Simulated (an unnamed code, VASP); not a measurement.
As: VASP beside the unnamed code

File INCAR:

```
SYSTEM = As
PREC = Accurate
ENCUT = 500
EDIFF = 1E-6
ISMEAR = -1
SIGMA = 0.05
LREAL = .False.
LASPH = .True.
NELM = 200
ALGO = Normal
ISIF = 2
LWAVE = .False.
LCHARG = .False.
ISPIN = 2
MAGMOM = 0.2 0.2
LORBIT = 11
NBANDS = 16
GGA_COMPAT = .False.
```

KPOINTS

```
regular mesh
0
Gamma
  13 13 13
  0 0 0
```

POSCAR

```
As
1.0
    0.0000000000      2.9796189699      2.9796189699
    2.9796189699      0.0000000000      2.9796189699
    2.9796189699      2.9796189699      0.0000000000
As
2
Direct
   -0.1250000000     -0.1250000000     -0.1250000000
    0.1250000000      0.1250000000      0.1250000000
```

Input for the unnamed code:

```yaml
crystal:
  lattice:
    - [0.0, 2.9796189699, 2.9796189699]
    - [2.9796189699, 0.0, 2.9796189699]
    - [2.9796189699, 2.9796189699, 0.0]
  atoms:
    - { symbol: As, position: [-0.125, -0.125, -0.125], spin: 0.2 }
    - { symbol: As, position: [0.125, 0.125, 0.125], spin: 0.2 }
kpoints:
  mp_grid: { grid: [13, 13, 13] }
scf:
  occupations: { method: fermi_dirac, width: 0.05 }
hamiltonian:
  xc: lda
  pseudopotentials: { kind: all_electron, datasets: crystal }
output:
  forces: true
  stress: true
  eigenvalues: true
magnetization:
  spin_polarized: true
```

Alike in both runs: task single point; functional LDA; k mesh 13 × 13 × 13; occupations fermi-dirac, width 0.05 eV; collinear spin.

|  | VASP | unnamed code |
| --- | --- | --- |
| version | VASP 6.6.1 | unnamed code |
| potentials or method | VASP PAW LDA potentials, release 64 (As), cutoff 500 eV | all-electron PAW with datasets made for the crystal, scalar-relativistic |

The unnamed code gave:

- gap on the k mesh at the Fermi level (eV): none
- pressure (GPa): 0.0
- net moment per atom (μB): 0.00

Task: Which values does VASP return?

Result: gap on the k mesh at the Fermi level (eV): none; pressure (GPa): 0.3; net moment per atom (μB): 0.00.

LDA's correlation is that of Perdew and Zunger in VASP and of Perdew and Wang (1992) in the unnamed code. A gap of «none» marks a metal or a gap that the smearing closes. The unnamed code ran all-electron here, and VASP with PAW potentials. The unnamed code's warnings: seeded moment not kept.

Time and hardware:

- unnamed code: 40 s of wall time on 1 thread of an Arm Neoverse V1, started by `dft run input.yaml --threads 1 --pin off --max-ram 2048MiB --backend cpu --events-out ev --progress --plain --runs-dir out`.

Each time is that of a single run on a shared host, so it is rough. A time includes anything else that the run computed. The unnamed code was a development build. These times show the scale of the cost.
